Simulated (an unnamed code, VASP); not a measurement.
## One calculation of LiPS3, two programs

File POSCAR:

```
LiPS3
1.0
    5.6126320000     -3.5348181400     -0.0164087100
    5.6126320000      3.5348181400     -0.0164087100
   -3.8489075200      0.0000000000      5.3653987500
Li P S
2 2 6
Direct
    0.7579781000      0.2420219000      0.0000000000
    0.2420219000      0.7579781000      0.0000000000
    0.1518771000      0.1518771000      0.5768089600
    0.8481229000      0.8481229000      0.4231910400
    0.2203747600      0.7796252400      0.5000000000
    0.7796252400      0.2203747600      0.5000000000
    0.1942944400      0.1942944400      0.3222043100
    0.8057055600      0.8057055600      0.6777956900
    0.3198799900      0.3198799900      0.9341204100
    0.6801200100      0.6801200100      0.0658795900
```

File INCAR.step1:

```
ALGO = Normal
EDIFF = 1E-5
ENCUT = 520
GGA = PE
ISIF = 2
ISMEAR = -1
LASPH = T
LCHARG = F
LREAL = F
LWAVE = T
NBANDS = 37
NELM = 60
PREC = Accurate
SIGMA = 0.02
```

File INCAR.step2:

```
ALGO = Normal
EDIFF = 1E-6
ENCUT = 520
GGA = PE
HFSCREEN = 0.2079
ISIF = 2
ISMEAR = -1
ISTART = 1
LASPH = T
LCHARG = F
LHFCALC = T
LREAL = F
LWAVE = F
NBANDS = 37
NELM = 60
PREC = Accurate
PRECFOCK = Fast
SIGMA = 0.02
```

The input KPOINTS:

```
k-points
0
Gamma
  2 2 4
```

Input for the unnamed code:

```yaml
crystal:
  lattice:
    - [5.612632, -3.53481814, -0.01640871]
    - [5.612632, 3.53481814, -0.01640871]
    - [-3.84890752, 0.0, 5.36539875]
  atoms:
    - { symbol: Li, position: [0.7579781, 0.2420219, 0.0] }
    - { symbol: Li, position: [0.2420219, 0.7579781, 0.0] }
    - { symbol: P, position: [0.1518771, 0.1518771, 0.57680896] }
    - { symbol: P, position: [0.8481229, 0.8481229, 0.42319104] }
    - { symbol: S, position: [0.22037476, 0.77962524, 0.5] }
    - { symbol: S, position: [0.77962524, 0.22037476, 0.5] }
    - { symbol: S, position: [0.19429444, 0.19429444, 0.32220431] }
    - { symbol: S, position: [0.80570556, 0.80570556, 0.67779569] }
    - { symbol: S, position: [0.31987999, 0.31987999, 0.93412041] }
    - { symbol: S, position: [0.68012001, 0.68012001, 0.06587959] }
  symmetry: { tolerance: 0.0003 }
hamiltonian:
  xc: hse06
  pseudopotentials: { kind: paw, paw: { folder: soft_1 } }
basis:
  ecutwfc: 420
magnetization:
  spin_polarized: false
scf:
  occupations: { method: fermi_dirac, width: 0.02 }
kpoints:
  mp_grid: { grid: [2, 2, 4], shift: [0, 0, 0] }
  band_path:
    path:
      - [0.0, 0.0, 0.0]
      - [-0.40082138, 0.40082138, 0.0]
      - [-0.59917862, -0.40082138, 0.0]
      - [-0.5, -0.5, 0.0]
      - [0.0, 0.0, 0.0]
      - [-0.5, -0.5, 0.5]
      - [-0.74923723, -0.25076277, 0.5]
      - [-0.25076277, 0.25076277, 0.5]
      - [0.0, 0.0, 0.5]
      - [0.0, 0.0, 0.0]
      - [-0.5, 0.0, 0.5]
    npoints: 1
output:
  forces: true
  stress: true
  eigenvalues: true
  bader: true
  populations: true
  elf: true
  write_potential: true
  write_density: true
  volumetric_format: npy
  dos:
    e_range: [-12, 8]
    de: 0.05
    projected: { site_lists: { Li: [Li], P: [P], S: [S] } }
    method: { smearing: { sigma: 0.1, scheme: gaussian } }
```

Alike in both runs: task single point; functional HSE06; k mesh 2 × 2 × 4; occupations fermi-dirac, width 0.02 eV; no spin polarisation.

```csv
,VASP,unnamed code
version,VASP 6.6.1,unnamed code
potentials or method,"VASP PAW PBE potentials, release 64 (Li_sv, P, S)",PAW plane waves
plane-wave cutoff (eV),520,420
valence electrons in the cell,52,52
```

|  | VASP | unnamed code | unnamed code less VASP |
| --- | --- | --- | --- |
| gap on the k mesh at the Fermi level (eV) | 2.87 | 2.87 | +0.001 |
| rms of the force components (eV/Å) | 0.165 | 0.118 | -0.0475 |

Atom by atom the forces differ by 0.064 eV/Å (rms over components). The unnamed code's warnings: stress exchange threshold loose, stress scf threshold loose.

The k mesh is coarse, so the values compare programs but aren't converged. Noted on VASP's run: the cutoff is under 1.25 times that of the potentials, so the pressure is a little rough.

Time and hardware:

- unnamed code: 126 s of wall time on 4 threads of an Arm Neoverse V1, started by `dft run input.yaml --threads 4 --pin off --max-ram 10240MiB --backend cpu --events-out ev --progress --plain --runs-dir out`.

Each time is that of a single run on a shared host, so it is rough. A run may also have computed things that aren't shown. The unnamed code was a development build.
